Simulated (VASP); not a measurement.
# CuO (Cccm) in VASP: notebook

CuO is run at these levels: r2SCAN, LDA, PBEsol, PBE; tasks: single point.

Everything below comes from runs of VASP 6.6.1. Logs are shortened: lines on timing, memory, paths and dates and some standing lists are left out, and cuts for length are marked.

## 1. The cell of the first run

It takes space group Cccm (No. 66, orthorhombic). The conventional cell has a = 3.982 Å, b = 4.307 Å, c = 5.156 Å, α = 90.00°, β = 90.00°, γ = 90.00°. Within 2.6 Å of Cu (site symmetry 2/m) lie 4 O at 1.95 Å. O (site symmetry 222) has 4 Cu at 1.95 Å and 2 O at 2.58 Å within 2.6 Å.

## 2. Single point, r2SCAN

POSCAR reads:

```
CuO
1.0
    1.9909680000     -2.1535500000      0.0000000000
    1.9909680000      2.1535500000      0.0000000000
    0.0000000000      0.0000000000      5.1559280000
Cu O
2 2
Direct
    0.5000000000      0.0000000000      0.0000000000
    0.0000000000      0.5000000000      0.5000000000
    0.5000000000      0.5000000000      0.2500000000
    0.5000000000      0.5000000000      0.7500000000
```

INCAR.step1 reads:

```
SYSTEM = CuO
PREC     = Accurate       ! precision mode
ENCUT    = 900            ! plane-wave cutoff, eV
ISMEAR   = -1             ! smearing method
SIGMA    = 0.05           ! smearing width, eV
LREAL    = .FALSE.        ! projectors in reciprocal space
LASPH    = .TRUE.         ! aspherical terms in the spheres
NELM     = 120            ! most SCF steps
NBANDS   = 33             ! bands
GGA      = PE             ! functional
ALGO     = Normal         ! electronic algorithm
EDIFF    = 1E-5           ! SCF threshold, eV
LWAVE    = .TRUE.         ! write WAVECAR
LCHARG   = .FALSE.        ! write CHGCAR
GGA_COMPAT= .FALSE.
```

INCAR.step2 reads:

```
SYSTEM = CuO
PREC     = Accurate       ! precision mode
ENCUT    = 900            ! plane-wave cutoff, eV
EDIFF    = 1E-6           ! SCF threshold, eV
ISMEAR   = -1             ! smearing method
SIGMA    = 0.05           ! smearing width, eV
LREAL    = .FALSE.        ! projectors in reciprocal space
LASPH    = .TRUE.         ! aspherical terms in the spheres
NELM     = 120            ! most SCF steps
ALGO     = Normal         ! electronic algorithm
ISIF     = 2              ! what is computed and relaxed
LWAVE    = .FALSE.        ! write WAVECAR
LCHARG   = .FALSE.        ! write CHGCAR
METAGGA  = R2SCAN         ! meta-GGA
LMIXTAU  = .TRUE.       
NBANDS   = 33             ! bands
ISTART   = 1            
GGA_COMPAT= .FALSE.
```

KPOINTS reads:

```
Automatic mesh
0
G
  5 5 3
  0 0 0
```

Potentials or basis: VASP PAW PBE potentials, release 64 (Cu_sv_GW, O).

Command:

```
cat potpaw_PBE.64/Cu_sv_GW/POTCAR potpaw_PBE.64/O/POTCAR > POTCAR
cp INCAR.step1 INCAR
mpirun -np 1 vasp_std > vasp.out
cp INCAR.step2 INCAR
mpirun -np 1 vasp_std > vasp.out
```

OUTCAR:

```text
SYSTEM = CuO
   PREC = Accurate
   ENCUT = 900
   EDIFF = 1E-6
   ISMEAR = -1
   LREAL = .FALSE.
   LASPH = .TRUE.
   NELM = 120
   ISIF = 2
   METAGGA = R2SCAN
   ISTART = 1

 ion  position               nearest neighbor table
   1  0.500  0.000  0.000-   3 1.95   4 1.95   3 1.95   4 1.95
   2  0.000  0.500  0.500-   3 1.95   4 1.95   3 1.95   4 1.95
   3  0.500  0.500  0.250-   1 1.95   2 1.95   1 1.95   2 1.95
   4  0.500  0.500  0.750-   1 1.95   2 1.95   1 1.95   2 1.95

  LATTYP: Found a base centered orthorhombic cell.
 ALAT       =     3.9819360000
 B/A-ratio  =     1.0816597755
 C/A-ratio  =     1.2948294498

  Lattice vectors:

 A1 = (   1.9909680000,  -2.1535500000,   0.0000000000)
 A2 = (   1.9909680000,   2.1535500000,   0.0000000000)
 A3 = (   0.0000000000,   0.0000000000,   5.1559280000)

Analysis of symmetry for initial positions (statically):
=====================================================================
 Subroutine PRICEL returns:
 Original cell was already a primitive cell.

 Routine SETGRP: Setting up the symmetry group for a
 base centered orthorhombic supercell.

 Subroutine GETGRP returns: Found  8 space group operations
 (whereof  4 operations were pure point group operations)
 out of a pool of  8 trial point group operations.

The static configuration has the point symmetry C_2h.
 The point group associated with its full space group is D_2h.

Analysis of symmetry for dynamics (positions and initial velocities):
=====================================================================
 Subroutine PRICEL returns:
 Original cell was already a primitive cell.

 Routine SETGRP: Setting up the symmetry group for a
 base centered orthorhombic supercell.

 Subroutine GETGRP returns: Found  8 space group operations
 (whereof  4 operations were pure point group operations)
 out of a pool of  8 trial point group operations.

The dynamic configuration has the point symmetry C_2h.
 The point group associated with its full space group is D_2h.

 Subroutine INISYM returns: Found  8 space group operations
 (whereof  4 operations are pure point group operations),
 and found     1 'primitive' translations

----------------------------------------------------------------------------------------

                                     Primitive cell

  volume of cell :      44.2136

  direct lattice vectors                    reciprocal lattice vectors
     1.990968000 -2.153550000  0.000000000     0.251134122 -0.232174781  0.000000000
     1.990968000  2.153550000  0.000000000     0.251134122  0.232174781  0.000000000
     0.000000000  0.000000000  5.155928000     0.000000000  0.000000000  0.193951506

  length of vectors
     2.932870809  2.932870809  5.155928000     0.342013854  0.342013854  0.193951506

  position of ions in fractional coordinates (direct lattice)
     0.500000000  0.000000000  0.000000000
     0.000000000  0.500000000  0.500000000
     0.500000000  0.500000000  0.250000000
     0.500000000  0.500000000  0.750000000

  ion indices of the primitive-cell ions
   primitive index   ion index
                 1           1
                 2           2
                 3           3
                 4           4

----------------------------------------------------------------------------------------

 KPOINTS: Automatic mesh

Automatic generation of k-mesh.
 Grid dimensions read from file:
 generate k-points for:    5    5    3

 Generating k-lattice:

  Cartesian coordinates                     Fractional coordinates (reciprocal lattice)
     0.050226824 -0.046434956  0.000000000     0.200000000  0.000000000  0.000000000
     0.050226824  0.046434956  0.000000000     0.000000000  0.200000000  0.000000000
     0.000000000  0.000000000  0.064650502     0.000000000  0.000000000  0.333333333

  Length of vectors
     0.068402771  0.068402771  0.064650502

  Shift w.r.t. Gamma in fractional coordinates (k-lattice)
     0.000000000  0.000000000  0.000000000

 Subroutine IBZKPT returns following result:
 ===========================================

 Found     18 irreducible k-points:

 Following reciprocal coordinates:
            Coordinates               Weight
  0.000000  0.000000  0.000000      1.000000
  0.200000  0.000000  0.000000      4.000000
  0.400000 -0.000000  0.000000      4.000000
  0.200000  0.200000  0.000000      2.000000
  0.400000  0.200000  0.000000      4.000000
 -0.400000  0.200000  0.000000      4.000000
[... 10 lines left out ...]
  0.400000  0.400000  0.333333      4.000000
 -0.400000  0.400000  0.333333      4.000000
   k-points           NKPTS =     18   k-points in BZ     NKDIM =     18   number of bands    NBANDS=     33
   number of dos      NEDOS =    301   number of ions     NIONS =      4
   total plane-waves  NPLWV =  45000
   dimension x,y,z NGX =    30 NGY =   30 NGZ =   50
   dimension x,y,z NGXF=    60 NGYF=   60 NGZF=  100
   ions per type =               2   2
   NGX,Y,Z   is equivalent  to a cutoff of  17.01, 17.01, 16.12 a.u.
   NGXF,Y,Z  is equivalent  to a cutoff of  34.01, 34.01, 32.24 a.u.
 SYSTEM =  CuO
   PREC   = accura    normal or accurate (medium, high low for compatibility)
   ISTART =      1    job   : 0-new  1-cont  2-samecut
   ICHARG =      0    charge: 1-file 2-atom 10-const
   ISPIN  =      1    spin polarized calculation?
   LNONCOLLINEAR =      F non collinear calculations
   LSORBIT =      F    spin-orbit coupling
   LASPH  =      T    aspherical Exc in radial PAW
   ENCUT  =  900.0 eV  66.15 Ry    8.13 a.u.   7.17  7.17 12.61*2*pi/ulx,y,z
   NELM   =    120;   NELMIN=  2; NELMDL=  0     # of ELM steps
   EDIFF  = 0.1E-05   stopping-criterion for ELM
   LREAL  =      F    real-space projection
   EDIFFG = 0.1E-04   stopping-criterion for IOM
   NSW    =      0    number of steps for IOM
   IBRION =     -1    ionic relax: 0-MD 1-quasi-New 2-CG
   NFREE  =      0    steps in history (QN), initial steepest desc. (CG)
   ISIF   =      2    stress and relaxation
   ISYM   =      2    0-nonsym 1-usesym 2-fastsym
   POTIM  = 0.5000    time-step for ionic-motion
   TEBEG  =    0.0;   TEEND  =   0.0 temperature during run
   PSTRESS=    0.0 pullay stress
   NELECT =      50.0000    total number of electrons
   NUPDOWN=      -1.0000    fix difference up-down
   EMIN   =  10.00;   EMAX   =-10.00  energy-range for DOS
   EFERMI =   0.00;   METHOD = LEGACY
   ISMEAR =    -1;   SIGMA  =   0.05  broadening in eV -4-tet -1-fermi 0-gaus
   EFERMI_NEDOS =   21; number of points for ismear=-14 and -15
   IALGO  =     38    algorithm
   IMIX   =      4    mixing-type and parameters
     AMIX     =   0.40;   BMIX     =  1.00
     AMIX_MAG =   1.60;   BMIX_MAG =  1.00
  volume/ion in A,a.u.               =      11.05        74.59
  Fermi-wavevector in a.u.,A,eV,Ry     =   1.705609  3.223134 39.580735  2.909102
  Thomas-Fermi vector in A             =   2.784798
   LORBIT       =      0    0 simple, 1 ext, 2 COOP (PROOUT), +10 PAW based schemes
   METAGGA = R2SCAN    functional components
   LHFCALC =     F    Hartree Fock is set to
   AEXX    =    0.0000 exact exchange contribution
   IVDW    =     0    specifies the selected vdW correction
   LEPSILON=     F    determine dielectric tensor
   LRPA    =     F    only Hartree local field effects (RPA)
 non-spin polarized calculation
  energy-cutoff  :      900.00
  volume of cell :       44.21
 maximum number of plane-waves:      2731
 NGX is ok and might be reduce to    30

 number of electron      50.0000017 magnetization

 Free energy of the ion-electron system (eV)
  ---------------------------------------------------
  ext. energy  EPLUGINS =         0.00000000
  ---------------------------------------------------
  free energy    TOTEN  =       -36.72322730 eV

  energy without entropy =      -36.70610359  energy(sigma->0) =      -36.71466545

 E-fermi :   4.7946     XC(G=0): -12.3966

 val. band max:        4.6795453951   @ k =   0.2000   0.2000   0.3333
 cond. band min:       4.8775651713   @ k =  -0.4000   0.2000   0.3333
 fundamental gap:      0.1980197762
 Fermi energy:         4.7946470470

 k-point     1 :       0.0000    0.0000    0.0000
  band No.  band energies     occupation
      1    -111.9190      2.00000
      2    -111.9187      2.00000
      3     -67.8659      2.00000
      4     -67.8656      2.00000
      5     -67.8347      2.00000
      6     -67.8290      2.00000
[... 25 lines left out ...]
     32      19.9196      0.00000
     33      20.2929      0.00000

 k-point     2 :       0.2000    0.0000    0.0000
  band No.  band energies     occupation
      1    -111.9188      2.00000
      2    -111.9186      2.00000
      3     -67.8697      2.00000
      4     -67.8655      2.00000
      5     -67.8338      2.00000
      6     -67.8291      2.00000
[... 25 lines left out ...]
     32      20.2536      0.00000
     33      20.5107      0.00000

 k-point     3 :       0.4000   -0.0000    0.0000
  band No.  band energies     occupation
      1    -111.9184      2.00000
      2    -111.9183      2.00000
      3     -67.8762      2.00000
      4     -67.8652      2.00000
      5     -67.8318      2.00000
      6     -67.8299      2.00000
[... 25 lines left out ...]
     32      18.4128      0.00000
     33      20.0045      0.00000

 k-point     4 :       0.2000    0.2000    0.0000
  band No.  band energies     occupation
      1    -111.9186      2.00000
      2    -111.9184      2.00000
      3     -67.8699      2.00000
      4     -67.8691      2.00000
      5     -67.8328      2.00000
      6     -67.8294      2.00000
[... 457 lines left out ...]
     32      17.9232      0.00000
     33      19.0392      0.00000

 k-point    17 :       0.4000    0.4000    0.3333
  band No.  band energies     occupation
      1    -111.9179      2.00000
      2    -111.9179      2.00000
      3     -67.8763      2.00000
      4     -67.8750      2.00000
      5     -67.8301      2.00000
      6     -67.8298      2.00000
[... 25 lines left out ...]
     32      16.8186      0.00000
     33      19.0755      0.00000

 k-point    18 :      -0.4000    0.4000    0.3333
  band No.  band energies     occupation
      1    -111.9179      2.00000
      2    -111.9179      2.00000
      3     -67.8762      2.00000
      4     -67.8750      2.00000
      5     -67.8304      2.00000
      6     -67.8295      2.00000
[... 25 lines left out ...]
     32      17.5631      0.00000
     33      18.6840      0.00000

------------------------ aborting loop because EDIFF is reached ----------------------------------------

  FORCE on cell =-STRESS in cart. coord.  units (eV):
  Direction    XX          YY          ZZ          XY          YZ          ZX
  --------------------------------------------------------------------------------------
  -------------------------------------------------------------------------------------
  Total       -1.2339864     -1.6656493     -1.4403774      0.0000000      0.0000000      0.0000000
  in kB      -44.7161975    -60.3584483    -52.1952273      0.0000000      0.0000000      0.0000000
  external PRESSURE =     -52.4232910 kB  Pullay stress =       0.0000000 kB

 VOLUME and BASIS-vectors are now :
 -----------------------------------------------------------------------------
  energy-cutoff  :      900.00
  volume of cell :       44.21
      direct lattice vectors                 reciprocal lattice vectors
     1.990968000 -2.153550000  0.000000000     0.251134122 -0.232174781  0.000000000
     1.990968000  2.153550000  0.000000000     0.251134122  0.232174781  0.000000000
     0.000000000  0.000000000  5.155928000     0.000000000  0.000000000  0.193951506

 POSITION                                       TOTAL-FORCE (eV/Angst)
 -----------------------------------------------------------------------------------
      0.99548     -1.07678      0.00000         0.000000     -0.000000      0.000000
      0.99548      1.07678      2.57796        -0.000000     -0.000000      0.000000
      1.99097      0.00000      1.28898        -0.000000     -0.000000      0.000000
      1.99097      0.00000      3.86695        -0.000000      0.000000     -0.000000
 -----------------------------------------------------------------------------------
    total drift:                                0.000000     -0.000000      0.000000

  FREE ENERGIE OF THE ION-ELECTRON SYSTEM (eV)
  ---------------------------------------------------
  free  energy   TOTEN  =       -36.7232273021 eV

  energy  without entropy=      -36.7061035901  energy(sigma->0) =      -36.71466545
```

Wall time 2 min (1 thread of Intel Xeon 6975P-C (Granite Rapids), shared host); peak memory 0.25 GiB.

What came out:

| Quantity | Value |
| --- | --- |
| Free energy | -36.7232 eV |
| Pressure | -5.2 GPa |
| Band gap on the k mesh | zero (bands 25 and 26 overlap by 0.70 eV) |

Caveat: the k points lie up to 0.43 Å⁻¹ apart, too coarse for converged energies and pressures of a metal; the PAW data sets were made with another functional, which shifts forces and pressure a little; semilocal functionals often make such compounds metallic where correlation or magnetic order opens a gap, which also shifts bond lengths.

## 3. Single point, LDA

This run uses another cell than the first one, of 11.50 Å³/atom.

INCAR reads:

```
SYSTEM = CuO
PREC = Accurate ; ENCUT = 820
EDIFF = 1E-6 ; ISMEAR = -1
SIGMA = 0.05 ; LREAL = .FALSE.
LASPH = .TRUE. ; NELM = 120
ALGO = Normal ; ISIF = 2
LWAVE = .FALSE. ; LCHARG = .TRUE.
GGA = CA ; LELF = .TRUE.
LVHAR = .TRUE. ; NBANDS = 33
GGA_COMPAT = .FALSE.
```

KPOINTS reads:

```
Automatic mesh
0
G
  9 9 5
  0 0 0
```

POSCAR reads:

```
CuO
1.0
    2.0171679519     -2.1818894341      0.0000000000
    2.0171679519      2.1818894341      0.0000000000
    0.0000000000      0.0000000000      5.2237769386
Cu O
2 2
Direct
    0.5000000000      0.0000000000      0.0000000000
    0.0000000000      0.5000000000      0.5000000000
    0.5000000000      0.5000000000      0.2500000000
    0.5000000000      0.5000000000      0.7500000000
```

Potentials or basis: VASP PAW LDA potentials, release 64 (Cu_sv_GW, O).

Command:

```
cat potpaw_LDA.64/Cu_sv_GW/POTCAR potpaw_LDA.64/O/POTCAR > POTCAR
mpirun -np 1 vasp_std > vasp.out
```

It took 3.4 min on 1 thread of Intel Xeon Platinum 8259CL at 2.50GHz (Skylake/Cascade Lake), shared host; peak memory 0.33 GiB.

Results (log left out):

* Free energy: -23.3946 eV
* Pressure: -17.3 GPa
* Band gap on the k mesh: zero (bands 25 and 26 overlap by 0.84 eV)

Stress tensor (GPa, compression positive):
```
-14.06   0.00   0.00
  0.00 -16.68   0.00
  0.00   0.00 -21.28
```

Levels at points of the mesh, in eV from the Fermi level:
| k point | band 23 | band 24 | band 25 | band 26 | band 27 | band 28 |
| --- | --- | --- | --- | --- | --- | --- |
| (0.00, 0.00, 0.00) | -2.14 | -1.76 | 0.59 | 0.76 | 1.32 | 6.00 |

Caveat: the stress differs along the axes, from -21 to -14 GPa; semilocal functionals often make such compounds metallic where correlation or magnetic order opens a gap, which also shifts bond lengths. With open d or f shells a metallic result of LDA can be an artefact of self-interaction; +U or a hybrid may open a gap.

## 4. Single point, PBEsol

This run uses another cell than the first one, of 11.50 Å³/atom.

INCAR reads:

```
SYSTEM = CuO
PREC = Accurate
ENCUT = 820
EDIFF = 1E-6
ISMEAR = -1
SIGMA = 0.05
LREAL = .FALSE.
LASPH = .TRUE.
NELM = 120
ALGO = Normal
ISIF = 2
LWAVE = .FALSE.
LCHARG = .FALSE.
GGA = PS
NBANDS = 33
GGA_COMPAT = .FALSE.
```

KPOINTS reads:

```
regular mesh
0
G
  9 9 5
  0 0 0
```

POSCAR is that of step 3.

Potentials or basis: VASP PAW PBE potentials, release 64 (Cu_sv_GW, O).

Command:

```
cat potpaw_PBE.64/Cu_sv_GW/POTCAR potpaw_PBE.64/O/POTCAR > POTCAR
mpirun -np 1 vasp_std > vasp.out
```

Wall time 3.2 min (1 thread of AMD EPYC 7R13 (Zen 3), shared host); peak memory 0.32 GiB.

The run converged. Its results:

```yaml
Free_energy: -21.5497 eV
Pressure: -12.0 GPa
Band_gap_on_the_k_mesh: zero (bands 25 and 26 overlap by 0.84 eV)
```

Stress tensor (GPa, compression positive):
```
 -9.49   0.00   0.00
  0.00 -11.56   0.00
  0.00   0.00 -14.92
```

Levels at points of the mesh, in eV from the Fermi level:
```tsv
k point	band 21	band 22	band 23	band 24	band 25	band 26	band 27	band 28	band 29	band 30
(0.00, 0.00, 0.00)	-2.20	-2.20	-2.13	-1.76	0.59	0.77	1.25	5.93	7.05	13.00
```

Caveat: the stress differs along the axes, from -15 to -9 GPa; the PAW data sets were made with another functional, which shifts forces and pressure a little; semilocal functionals often make such compounds metallic where correlation or magnetic order opens a gap, which also shifts bond lengths. With open d or f shells a metallic result of PBEsol can be an artefact of self-interaction; +U or a hybrid may open a gap.

(Continued in part 2 of 2.)

The gap in the log of VASP goes by the Fermi energy; the results here count the filled bands.